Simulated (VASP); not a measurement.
# CSO in VASP: single point with PBE

Aim: the single point of CSO with PBE.

All numbers are computed with VASP 6.6.1; they aren't measurements. Logs are shortened: lines on timing, memory, paths and dates and some standing lists are left out, and cuts for length are marked.

**1. The cell of the first run**

The cell holds a disordered packing, 24 atoms: a = 9.521 Å, b = 9.521 Å, c = 9.521 Å, α = 90.00°, β = 90.00°, γ = 90.00°.

**2. Single point, PBE**

INCAR

```
SYSTEM = CSO
PREC = Accurate ; ENCUT = 520
EDIFF = 1E-6 ; ISMEAR = -1
SIGMA = 0.02 ; LREAL = .FALSE.
LASPH = .TRUE. ; NELM = 120
ALGO = Normal ; ISIF = 2
LWAVE = .FALSE. ; LCHARG = .FALSE.
GGA = PE ; NBANDS = 82
GGA_COMPAT = .FALSE.
```

KPOINTS

```
Automatic mesh
0
G
  1 1 1
  0 0 0
```

POSCAR

```
CSO
1.0
    9.5214660000      0.0000000000      0.0000000000
    0.0000000000      9.5214660000      0.0000000000
    0.0000000000      0.0000000000      9.5214660000
O C S
8 8 8
Direct
    0.6538173848      0.5886803566      0.2249023417
    0.7521005694      0.0553906300      0.4249135585
    0.6991780467      0.8534610112      0.6510447026
    0.0289031122      0.2937992952      0.1609205977
    0.1569191131      0.9132207162      0.2245872642
    0.2624595834      0.3327008677      0.6704009656
    0.2646336184      0.5904132830      0.4880235880
    0.4971818415      0.1148562627      0.9415356837
    0.5713615949      0.4972973700      0.2095160556
    0.7231659494      0.1467421088      0.4974654113
    0.7935017570      0.8076172304      0.7129259297
    0.0152497525      0.2678684144      0.0455602110
    0.1611831623      0.9809833906      0.3252755406
    0.3475725272      0.4074582633      0.7254975232
    0.1448621462      0.5705003830      0.4706103031
    0.4984106439      0.0123615418      1.0100230364
    0.4640041775      0.3732198382      0.1873976129
    0.6801893742      0.2778668747      0.5872625077
    0.9244689841      0.7416715031      0.7870531702
   -0.0235152864      0.2408767725     -0.1142996257
    0.1475087975      1.0713686317      0.4662307254
    0.4762816986      0.4866162417      0.8015257314
   -0.0136638623      0.5376693043      0.4811023849
    0.4741601766     -0.1309252168      1.0981082115
```

Potentials or basis: VASP PAW PBE potentials, release 64 (O, C, S).

Launch:

```
cat potpaw_PBE.64/O/POTCAR potpaw_PBE.64/C/POTCAR potpaw_PBE.64/S/POTCAR > POTCAR
mpirun -np 1 vasp_gam > vasp.out
```

OUTCAR:

```text
SYSTEM = CSO
   PREC = Accurate
   ENCUT = 520
   EDIFF = 1E-6
   ISMEAR = -1
   LREAL = .FALSE.
   LASPH = .TRUE.
   NELM = 120
   ISIF = 2
   GGA = PE

 ion  position               nearest neighbor table
   1  0.654  0.589  0.225-   9 1.18
   2  0.752  0.055  0.425-  10 1.14
   3  0.699  0.853  0.651-  11 1.16
   4  0.029  0.294  0.161-  12 1.13
   5  0.157  0.913  0.225-  13 1.16
   6  0.262  0.333  0.670-  14 1.20
   7  0.265  0.590  0.488-  15 1.17
   8  0.497  0.115  0.942-  16 1.17
   9  0.571  0.497  0.210-   1 1.18  17 1.58
  10  0.723  0.147  0.497-   2 1.14  18 1.57
  11  0.794  0.808  0.713-   3 1.16  19 1.56
  12  0.015  0.268  0.046-   4 1.13  20 1.59
  13  0.161  0.981  0.325-   5 1.16  21 1.60
  14  0.348  0.407  0.725-   6 1.20  22 1.61
  15  0.145  0.571  0.471-   7 1.17  23 1.54
  16  0.498  0.012  0.010-   8 1.17  24 1.62
  17  0.464  0.373  0.187-   9 1.58
  18  0.680  0.278  0.587-  10 1.57
  19  0.924  0.742  0.787-  11 1.56
  20  0.976  0.241  0.886-  12 1.59
  21  0.148  0.071  0.466-  13 1.60
  22  0.476  0.487  0.802-  14 1.61
  23  0.986  0.538  0.481-  15 1.54
  24  0.474  0.869  0.098-  16 1.62

  LATTYP: Found a simple cubic cell.
 ALAT       =     9.5214660000

  Lattice vectors:

 A1 = (   9.5214660000,   0.0000000000,   0.0000000000)
 A2 = (   0.0000000000,   9.5214660000,   0.0000000000)
 A3 = (   0.0000000000,   0.0000000000,   9.5214660000)

Analysis of symmetry for initial positions (statically):
=====================================================================
 Subroutine PRICEL returns:
 Original cell was already a primitive cell.

 Routine SETGRP: Setting up the symmetry group for a
 simple cubic supercell.

 Subroutine GETGRP returns: Found  1 space group operations
 (whereof  1 operations were pure point group operations)
 out of a pool of 48 trial point group operations.

The static configuration has the point symmetry C_1 .

Analysis of symmetry for dynamics (positions and initial velocities):
=====================================================================
 Subroutine PRICEL returns:
 Original cell was already a primitive cell.

 Routine SETGRP: Setting up the symmetry group for a
 simple cubic supercell.

 Subroutine GETGRP returns: Found  1 space group operations
 (whereof  1 operations were pure point group operations)
 out of a pool of 48 trial point group operations.

[... 122 lines left out ...]
   EDIFFG = 0.1E-04   stopping-criterion for IOM
   NSW    =      0    number of steps for IOM
   IBRION =     -1    ionic relax: 0-MD 1-quasi-New 2-CG
   NFREE  =      0    steps in history (QN), initial steepest desc. (CG)
   ISIF   =      2    stress and relaxation
   ISYM   =      2    0-nonsym 1-usesym 2-fastsym
   POTIM  = 0.5000    time-step for ionic-motion
   TEBEG  =    0.0;   TEEND  =   0.0 temperature during run
   PSTRESS=    0.0 pullay stress
   NELECT =     128.0000    total number of electrons
   NUPDOWN=      -1.0000    fix difference up-down
   EMIN   =  10.00;   EMAX   =-10.00  energy-range for DOS
   EFERMI =   0.00;   METHOD = LEGACY
   ISMEAR =    -1;   SIGMA  =   0.02  broadening in eV -4-tet -1-fermi 0-gaus
   EFERMI_NEDOS =   21; number of points for ismear=-14 and -15
   IALGO  =     38    algorithm
   IMIX   =      4    mixing-type and parameters
     AMIX     =   0.40;   BMIX     =  1.00
     AMIX_MAG =   1.60;   BMIX_MAG =  1.00
  volume/ion in A,a.u.               =      35.97       242.72
  Fermi-wavevector in a.u.,A,eV,Ry     =   0.866512  1.637469 10.215828  0.750842
  Thomas-Fermi vector in A             =   1.984911
   LORBIT       =      0    0 simple, 1 ext, 2 COOP (PROOUT), +10 PAW based schemes
   GGA     = PE    functional components
   LHFCALC =     F    Hartree Fock is set to
   AEXX    =    0.0000 exact exchange contribution
   IVDW    =     0    specifies the selected vdW correction
   LEPSILON=     F    determine dielectric tensor
   LRPA    =     F    only Hartree local field effects (RPA)
 non-spin polarized calculation
  energy-cutoff  :      520.00
  volume of cell :      863.20
 maximum number of plane-waves:     11564
 NGX is ok and might be reduce to    70
   NGX = 35   NGY = 35   NGZ = 35

 number of electron     128.0000006 magnetization

 Free energy of the ion-electron system (eV)
  ---------------------------------------------------
  ext. energy  EPLUGINS =         0.00000000
  ---------------------------------------------------
  free energy    TOTEN  =      -158.13324809 eV

  energy without entropy =     -158.13324809  energy(sigma->0) =     -158.13324809

 E-fermi :  -3.3026     XC(G=0):  -5.3955

 val. band max:       -3.8061351333   @ k =   0.0000   0.0000   0.0000
 cond. band min:       0.6405275542   @ k =   0.0000   0.0000   0.0000
 fundamental gap:      4.4466626875
 Fermi energy:        -3.3025811773

 k-point     1 :       0.0000    0.0000    0.0000
  band No.  band energies     occupation
      1     -26.0707      2.00000
      2     -25.6839      2.00000
      3     -25.5955      2.00000
      4     -25.4986      2.00000
      5     -25.3834      2.00000
      6     -25.2488      2.00000
[... 68 lines left out ...]
     75       1.2714      0.00000
     76       1.3013      0.00000
 [bands above 76 left out]

------------------------ aborting loop because EDIFF is reached ----------------------------------------

  FORCE on cell =-STRESS in cart. coord.  units (eV):
  Direction    XX          YY          ZZ          XY          YZ          ZX
  --------------------------------------------------------------------------------------
  -------------------------------------------------------------------------------------
  Total       -0.2954419     -2.0281130      3.9483290     -4.4636666      2.1109456     -1.4068998
  in kB       -0.5483668     -3.7643611      7.3284555     -8.2849687      3.9181058     -2.6113332
  external PRESSURE =       1.0052425 kB  Pullay stress =       0.0000000 kB

 VOLUME and BASIS-vectors are now :
 -----------------------------------------------------------------------------
  energy-cutoff  :      520.00
  volume of cell :      863.20
      direct lattice vectors                 reciprocal lattice vectors
     9.521466000  0.000000000  0.000000000     0.105025844  0.000000000  0.000000000
     0.000000000  9.521466000  0.000000000     0.000000000  0.105025844  0.000000000
     0.000000000  0.000000000  9.521466000     0.000000000  0.000000000  0.105025844

 POSITION                                       TOTAL-FORCE (eV/Angst)
 -----------------------------------------------------------------------------------
      6.22530      5.60510      2.14140        -0.406828     -0.375435     -0.050773
      7.16110      0.52740      4.04580         0.813981     -2.448584     -1.763130
      6.65720      8.12620      6.19890        -1.360588      0.641347     -0.572533
      0.27520      2.79740      1.53220         0.952724      0.822107      4.452244
      1.49410      8.69520      2.13840         0.242812     -0.980464     -1.586197
      2.49900      3.16780      6.38320         1.342389      1.662397      1.039067
[... 16 lines left out ...]
      9.39137      5.11940      4.58080        -0.776768     -0.115899     -0.585588
      4.51470      8.27487      0.93413         0.754530      1.984910     -1.130529
 -----------------------------------------------------------------------------------
    total drift:                               -0.000728      0.000053     -0.000390

  FREE ENERGIE OF THE ION-ELECTRON SYSTEM (eV)
  ---------------------------------------------------
  free  energy   TOTEN  =      -158.1332480915 eV

  energy  without entropy=     -158.1332480914  energy(sigma->0) =     -158.13324809
```

OSZICAR:

```text
N       E                     dE             d eps       ncg     rms          rms(c)
DAV:   1     0.131832658534E+04    0.13183E+04   -0.59012E+04   164   0.134E+03
DAV:   2     0.214233941710E+02   -0.12969E+04   -0.12544E+04   248   0.300E+02
DAV:   3    -0.162146795935E+03   -0.18357E+03   -0.18215E+03   192   0.126E+02
[... 11 lines left out ...]
DAV:  15    -0.158133270938E+03    0.62124E-04   -0.30962E-05   208   0.326E-02    0.211E-02
DAV:  16    -0.158133253115E+03    0.17823E-04   -0.35346E-05   224   0.276E-02    0.221E-02
DAV:  17    -0.158133249732E+03    0.33827E-05   -0.11190E-05   200   0.123E-02    0.154E-02
DAV:  18    -0.158133248573E+03    0.11596E-05   -0.12960E-06   120   0.493E-03    0.100E-02
DAV:  19    -0.158133248091E+03    0.48122E-06   -0.19192E-06   144   0.605E-03
   1 F= -.15813325E+03 E0= -.15813325E+03  d E =-.122302E-10
```

Run time: 2.2 min. Hardware: 1 thread of Intel Xeon (Emerald Rapids), shared host; peak memory 0.74 GiB.

What came out:

```yaml
Free_energy: -158.1332 eV
Pressure: 0.1 GPa
Largest_force: 5.560 eV/Å
```

Forces on the atoms (eV/Å):
```
O   -0.407 -0.375 -0.051
O    0.814 -2.449 -1.763
O   -1.361  0.641 -0.573
O    0.953  0.822  4.452
O    0.243 -0.980 -1.586
O    1.342  1.662  1.039
O    1.136  0.421 -0.595
O    0.456  0.078  0.074
C   -0.073 -0.321 -0.016
C   -0.835  2.634  1.492
C    1.507 -0.810  0.607
C   -1.457 -0.845 -5.298
C   -0.789  1.750  2.979
C    0.548 -0.986  0.021
C   -0.370 -0.260  0.939
C   -1.118 -2.083  0.966
S    0.487  0.668  0.177
S    0.084 -0.196  0.100
S   -0.207  0.180  0.172
S    0.467  0.022  0.854
S    0.475 -0.800 -1.336
S   -1.874 -0.645 -0.938
S   -0.777 -0.116 -0.586
S    0.755  1.985 -1.131
```

Stress tensor (GPa, compression positive):
```
-0.05 -0.83 -0.26
-0.83 -0.38  0.39
-0.26  0.39  0.73
```

Caveat: the k points lie up to 0.66 Å⁻¹ apart.
